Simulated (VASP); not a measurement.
## ScAl: single point with PBE

The system is ScAl.

```
Sc Al
1.0
     0.00000    2.83085    2.83085
     2.83085    0.00000    2.83085
     2.83085    2.83085    0.00000
Sc Al
1 1
Cartesian
  0.0000 0.0000 0.0000
  2.8309 2.8309 2.8309
```

The cell was generated, and may not be a known phase.

| Property | Result |
| --- | --- |
| Program | VASP 6.6.1 |
| Task | single point |
| Functional | PBE |
| Potentials or basis | VASP PAW PBE potentials, release 64 (Sc_sv, Al) |
| Cutoff | 500 eV |
| k mesh | 6 × 6 × 6 |
| Occupations | gaussian, width 0.1 eV |
| Spin | collinear spin |
| Starting moments | [1.0, 0.0] μB |
| Dipole correction | no |
| Further INCAR settings | ALGO = Normal; EDIFF = 1e-06; NBANDS = 18 |

```yaml
Pressure: 0.0 GPa
Band_gap_on_the_k_mesh: zero (filled and empty bands overlap)
Net_moment: 0.00 μB per cell
Valence_electrons_inside_the_program's_atomic_spheres: Sc 9.39; Al 0.84
```

Levels at points of the mesh, in eV from the Fermi level:
Spin up:
```tsv
k point	band 5	band 6	band 7	band 8	band 9	band 10
(0.00, 0.00, 0.00)	-7.23	1.08	1.08	1.08	1.45	1.45
(0.50, 0.00, 0.00)	-4.36	-3.24	-0.10	-0.10	2.56	2.56
(0.50, 0.50, 0.00)	-4.37	-1.95	-0.37	1.53	1.53	2.07
```
Spin down:
| k point | band 3 | band 4 | band 5 | band 6 | band 7 | band 8 | band 9 | band 10 | band 11 | band 12 |
| --- | --- | --- | --- | --- | --- | --- | --- | --- | --- | --- |
| (0.00, 0.00, 0.00) | -28.02 | -28.02 | -7.23 | 1.08 | 1.08 | 1.08 | 1.46 | 1.46 | 4.40 | 4.40 |
| (0.50, 0.00, 0.00) | -28.03 | -28.03 | -4.36 | -3.24 | -0.10 | -0.10 | 2.56 | 2.56 | 3.08 | 5.52 |
| (0.50, 0.50, 0.00) | -28.04 | -28.04 | -4.37 | -1.95 | -0.37 | 1.53 | 1.53 | 2.07 | 2.89 | 2.89 |

Wall time 58 s on 1 thread of Intel(R) Xeon(R) Processor (Emerald Rapids), on a shared host, peak memory 0.19 GiB.
